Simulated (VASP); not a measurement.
# Sb (Fd-3m) in VASP: single point with r2SCAN

Aim: the single point of Sb with r2SCAN.

Program: VASP 6.6.1. These are calculated values, not measurements. Logs are shortened: lines on timing, memory, paths and dates and some standing lists are left out, and cuts for length are marked.

### 1 The cell of the first run

The structure is cubic, space group Fd-3m (No. 227). The conventional cell has a = 6.987 Å, b = 6.987 Å, c = 6.987 Å, α = 90.00°, β = 90.00°, γ = 90.00°. Sb (site symmetry -43m) has 4 Sb at 3.03 Å within 4.0 Å.

This isn't the form of Sb at room conditions, which is rhombohedral.

### 2 Single point, r2SCAN

The input, POSCAR:

```
Sb
1.0
    0.0000000000      3.4934453119      3.4934453119
    3.4934453119      0.0000000000      3.4934453119
    3.4934453119      3.4934453119      0.0000000000
Sb
2
Direct
    0.0000000000      0.0000000000      0.0000000000
    0.2500000000      0.2500000000      0.2500000000
```

The input, INCAR.step1:

```
SYSTEM = Sb
ALGO = Normal ; EDIFF = 1E-5
ENCUT = 550 ; GGA = PE
GGA_COMPAT = .False. ; ISMEAR = -1
LASPH = .True. ; LCHARG = .False.
LREAL = .False. ; LWAVE = .True.
NBANDS = 12 ; NELM = 120
PREC = Accurate ; SIGMA = 0.05
```

The input, INCAR.step2:

```
SYSTEM = Sb
ALGO = Normal ; EDIFF = 1E-6
ENCUT = 550 ; GGA_COMPAT = .False.
ISIF = 2 ; ISMEAR = -1
ISTART = 1 ; LASPH = .True.
LCHARG = .False. ; LMIXTAU = .True.
LREAL = .False. ; LWAVE = .False.
METAGGA = R2SCAN ; NBANDS = 12
NELM = 120 ; PREC = Accurate
SIGMA = 0.05
```

The input, KPOINTS:

```
k-points
0
Gamma
  10 10 10
  0 0 0
```

Potentials or basis: VASP PAW PBE potentials, release 64 (Sb).

The run is started by

```
cat potpaw_PBE.64/Sb/POTCAR > POTCAR
cp INCAR.step1 INCAR
mpirun -np 1 vasp_std > vasp.out
cp INCAR.step2 INCAR
mpirun -np 1 vasp_std > vasp.out
```

OUTCAR:

```text
SYSTEM = Sb
   EDIFF = 1E-6
   ENCUT = 550
   ISIF = 2
   ISMEAR = -1
   ISTART = 1
   LASPH = .True.
   LREAL = .False.
   METAGGA = R2SCAN
   NELM = 120
   PREC = Accurate

 ion  position               nearest neighbor table
   1  0.000  0.000  0.000-   2 3.03   2 3.03   2 3.03   2 3.03
   2  0.250  0.250  0.250-   1 3.03   1 3.03   1 3.03   1 3.03

  LATTYP: Found a face centered cubic cell.
 ALAT       =     6.9868906238

  Lattice vectors:

 A1 = (   0.0000000000,   3.4934453119,   3.4934453119)
 A2 = (   3.4934453119,   0.0000000000,   3.4934453119)
 A3 = (   3.4934453119,   3.4934453119,   0.0000000000)

Analysis of symmetry for initial positions (statically):
=====================================================================
 Subroutine PRICEL returns:
 Original cell was already a primitive cell.

 Routine SETGRP: Setting up the symmetry group for a
 face centered cubic supercell.

 Subroutine GETGRP returns: Found 48 space group operations
 (whereof 24 operations were pure point group operations)
 out of a pool of 48 trial point group operations.

The static configuration has the point symmetry T_d .
 The point group associated with its full space group is O_h .

Analysis of symmetry for dynamics (positions and initial velocities):
=====================================================================
 Subroutine PRICEL returns:
 Original cell was already a primitive cell.

 Routine SETGRP: Setting up the symmetry group for a
 face centered cubic supercell.

 Subroutine GETGRP returns: Found 48 space group operations
 (whereof 24 operations were pure point group operations)
 out of a pool of 48 trial point group operations.

The dynamic configuration has the point symmetry T_d .
 The point group associated with its full space group is O_h .

 Subroutine INISYM returns: Found 48 space group operations
 (whereof 24 operations are pure point group operations),
 and found     1 'primitive' translations

----------------------------------------------------------------------------------------

                                     Primitive cell

  volume of cell :      85.2691

  direct lattice vectors                    reciprocal lattice vectors
     0.000000000  3.493445312  3.493445312    -0.143125183  0.143125183  0.143125183
     3.493445312  0.000000000  3.493445312     0.143125183 -0.143125183  0.143125183
     3.493445312  3.493445312  0.000000000     0.143125183  0.143125183 -0.143125183

  length of vectors
     4.940477739  4.940477739  4.940477739     0.247900089  0.247900089  0.247900089

  position of ions in fractional coordinates (direct lattice)
     0.000000000  0.000000000  0.000000000
     0.250000000  0.250000000  0.250000000

  ion indices of the primitive-cell ions
   primitive index   ion index
                 1           1
                 2           2

----------------------------------------------------------------------------------------

 KPOINTS: k-points

Automatic generation of k-mesh.
 Grid dimensions read from file:
 generate k-points for:   10   10   10

 Generating k-lattice:

  Cartesian coordinates                     Fractional coordinates (reciprocal lattice)
    -0.014312518  0.014312518  0.014312518     0.100000000  0.000000000  0.000000000
     0.014312518 -0.014312518  0.014312518     0.000000000  0.100000000  0.000000000
     0.014312518  0.014312518 -0.014312518     0.000000000  0.000000000  0.100000000

  Length of vectors
     0.024790009  0.024790009  0.024790009

  Shift w.r.t. Gamma in fractional coordinates (k-lattice)
     0.000000000  0.000000000  0.000000000

 Subroutine IBZKPT returns following result:
 ===========================================

 Found     47 irreducible k-points:

 Following reciprocal coordinates:
            Coordinates               Weight
  0.000000  0.000000  0.000000      1.000000
  0.100000  0.000000  0.000000      8.000000
  0.200000  0.000000  0.000000      8.000000
  0.300000  0.000000  0.000000      8.000000
  0.400000  0.000000  0.000000      8.000000
  0.500000  0.000000  0.000000      4.000000
[... 16 lines left out ...]
  0.300000  0.300000  0.000000      6.000000
  0.400000  0.300000  0.000000     24.000000
 [... further k-points ...]
   k-points           NKPTS =     47   k-points in BZ     NKDIM =     47   number of bands    NBANDS=     12
   number of dos      NEDOS =    301   number of ions     NIONS =      2
   total plane-waves  NPLWV =  64000
   dimension x,y,z NGX =    40 NGY =   40 NGZ =   40
   dimension x,y,z NGXF=    80 NGYF=   80 NGZF=   80
   ions per type =               2
   NGX,Y,Z   is equivalent  to a cutoff of  13.46, 13.46, 13.46 a.u.
   NGXF,Y,Z  is equivalent  to a cutoff of  26.92, 26.92, 26.92 a.u.
 SYSTEM =  Sb
   PREC   = accura    normal or accurate (medium, high low for compatibility)
   ISTART =      1    job   : 0-new  1-cont  2-samecut
   ICHARG =      0    charge: 1-file 2-atom 10-const
   ISPIN  =      1    spin polarized calculation?
   LNONCOLLINEAR =      F non collinear calculations
   LSORBIT =      F    spin-orbit coupling
   LASPH  =      T    aspherical Exc in radial PAW
   ENCUT  =  550.0 eV  40.42 Ry    6.36 a.u.   9.45  9.45  9.45*2*pi/ulx,y,z
   NELM   =    120;   NELMIN=  2; NELMDL=  0     # of ELM steps
   EDIFF  = 0.1E-05   stopping-criterion for ELM
   LREAL  =      F    real-space projection
   EDIFFG = 0.1E-04   stopping-criterion for IOM
   NSW    =      0    number of steps for IOM
   IBRION =     -1    ionic relax: 0-MD 1-quasi-New 2-CG
   NFREE  =      0    steps in history (QN), initial steepest desc. (CG)
   ISIF   =      2    stress and relaxation
   ISYM   =      2    0-nonsym 1-usesym 2-fastsym
   POTIM  = 0.5000    time-step for ionic-motion
   TEBEG  =    0.0;   TEEND  =   0.0 temperature during run
   PSTRESS=    0.0 pullay stress
   NELECT =      10.0000    total number of electrons
   NUPDOWN=      -1.0000    fix difference up-down
   EMIN   =  10.00;   EMAX   =-10.00  energy-range for DOS
   EFERMI =   0.00;   METHOD = LEGACY
   ISMEAR =    -1;   SIGMA  =   0.05  broadening in eV -4-tet -1-fermi 0-gaus
   EFERMI_NEDOS =   21; number of points for ismear=-14 and -15
   IALGO  =     38    algorithm
   IMIX   =      4    mixing-type and parameters
     AMIX     =   0.40;   BMIX     =  1.00
     AMIX_MAG =   1.60;   BMIX_MAG =  1.00
  volume/ion in A,a.u.               =      42.63       287.71
  Fermi-wavevector in a.u.,A,eV,Ry     =   0.801329  1.514292  8.736685  0.642128
  Thomas-Fermi vector in A             =   1.908795
   LORBIT       =      0    0 simple, 1 ext, 2 COOP (PROOUT), +10 PAW based schemes
   METAGGA = R2SCAN    functional components
   LHFCALC =     F    Hartree Fock is set to
   AEXX    =    0.0000 exact exchange contribution
   IVDW    =     0    specifies the selected vdW correction
   LEPSILON=     F    determine dielectric tensor
   LRPA    =     F    only Hartree local field effects (RPA)
 non-spin polarized calculation
  energy-cutoff  :      550.00
  volume of cell :       85.27
 maximum number of plane-waves:      2533
 NGX is ok and might be reduce to    40
   NGX = 19   NGY = 19   NGZ = 19

 number of electron       9.9999999 magnetization

 Free energy of the ion-electron system (eV)
  ---------------------------------------------------
  ext. energy  EPLUGINS =         0.00000000
  ---------------------------------------------------
  free energy    TOTEN  =       -50.63553183 eV

  energy without entropy =      -50.62204286  energy(sigma->0) =      -50.62878734

 E-fermi :   3.7638     XC(G=0):  -8.2917

 val. band max:        3.7398016718   @ k =   0.4000   0.3000   0.0000
 cond. band min:       3.8298538591   @ k =   0.3000   0.2000   0.0000
 fundamental gap:      0.0900521874
 Fermi energy:         3.7638401410

 k-point     1 :       0.0000    0.0000    0.0000
  band No.  band energies     occupation
      1      -8.2093      2.00000
      2      -1.6194      2.00000
      3       1.8638      2.00000
      4       1.8638      2.00000
      5       1.8638      2.00000
      6       4.3092      0.00004
      7       4.3092      0.00004
      8       4.3092      0.00004
      9       8.0628      0.00000
     10      10.4691      0.00000
     11      10.4691      0.00000
     12      11.7387      0.00000

 k-point     2 :       0.1000    0.0000    0.0000
  band No.  band energies     occupation
      1      -8.1369      2.00000
      2      -1.9537      2.00000
      3       1.7519      2.00000
      4       1.7519      2.00000
      5       1.9114      2.00000
      6       4.4728      0.00000
      7       4.4728      0.00000
      8       4.5107      0.00000
      9       8.4008      0.00000
     10      10.1435      0.00000
     11      10.1435      0.00000
     12      11.4303      0.00000

 k-point     3 :       0.2000    0.0000    0.0000
  band No.  band energies     occupation
      1      -7.9270      2.00000
      2      -2.7159      2.00000
      3       1.5101      2.00000
      4       1.5101      2.00000
      5       1.8722      2.00000
      6       4.8333      0.00000
      7       4.8333      0.00000
      8       5.1871      0.00000
      9       9.1159      0.00000
     10       9.8434      0.00000
     11       9.8434      0.00000
     12      11.1307      0.00000
[... 286 lines left out ...]
 k-point    23 :       0.3000    0.3000    0.0000
  band No.  band energies     occupation
      1      -7.3514      2.00000
      2      -3.9953      2.00000
      3       0.5833      2.00000
      4       0.5833      2.00000
      5       3.4222      1.99785
      6       3.4826      1.99282
      7       6.7054      0.00000
      8       6.7054      0.00000
      9       8.4826      0.00000
     10      10.8736      0.00000
     11      11.4473      0.00000
     12      13.6671      0.00000

 k-point    24 :       0.4000    0.3000    0.0000
  band No.  band energies     occupation
      1      -7.0220      2.00000
      2      -4.5502      2.00000
      3       0.2856      2.00000
      4       0.4437      2.00000
      5       3.4181      1.99802
      6       3.7398      1.23586
      7       6.9813      0.00000
      8       7.0888      0.00000
      9       9.0608      0.00000
     10      11.0076      0.00000
     11      11.7983      0.00000
     12      13.1703      0.00000

 [... further k-points ...]

------------------------ aborting loop because EDIFF is reached ----------------------------------------

  FORCE on cell =-STRESS in cart. coord.  units (eV):
  Direction    XX          YY          ZZ          XY          YZ          ZX
  --------------------------------------------------------------------------------------
  -------------------------------------------------------------------------------------
  Total       -0.3216445     -0.3216445     -0.3216445      0.0000000     -0.0000000      0.0000000
  in kB       -6.0435873     -6.0435873     -6.0435873      0.0000000     -0.0000000      0.0000000
  external PRESSURE =      -6.0435873 kB  Pullay stress =       0.0000000 kB

 VOLUME and BASIS-vectors are now :
 -----------------------------------------------------------------------------
  energy-cutoff  :      550.00
  volume of cell :       85.27
      direct lattice vectors                 reciprocal lattice vectors
     0.000000000  3.493445312  3.493445312    -0.143125183  0.143125183  0.143125183
     3.493445312  0.000000000  3.493445312     0.143125183 -0.143125183  0.143125183
     3.493445312  3.493445312  0.000000000     0.143125183  0.143125183 -0.143125183

 POSITION                                       TOTAL-FORCE (eV/Angst)
 -----------------------------------------------------------------------------------
      0.00000      0.00000      0.00000         0.000000      0.000000      0.000000
      1.74672      1.74672      1.74672        -0.000000     -0.000000     -0.000000
 -----------------------------------------------------------------------------------
    total drift:                               -0.000000      0.000000      0.000000

  FREE ENERGIE OF THE ION-ELECTRON SYSTEM (eV)
  ---------------------------------------------------
  free  energy   TOTEN  =       -50.6355318255 eV

  energy  without entropy=      -50.6220428558  energy(sigma->0) =      -50.62878734
```

Wall time 2.1 min (1 thread of Intel Xeon (Emerald Rapids), shared host); peak memory 0.27 GiB.

What came out:

```yaml
Free_energy: -50.6355 eV
Pressure: -0.6 GPa
Band_gap_on_the_k_mesh: zero (bands 5 and 6 overlap by 1.09 eV)
```

Caveat: the PAW data sets were made with another functional, which shifts forces and pressure a little; spin-orbit coupling is left out, which moves the levels of the heavy elements.

The gap in the log of VASP goes by the Fermi energy; the results here count the filled bands.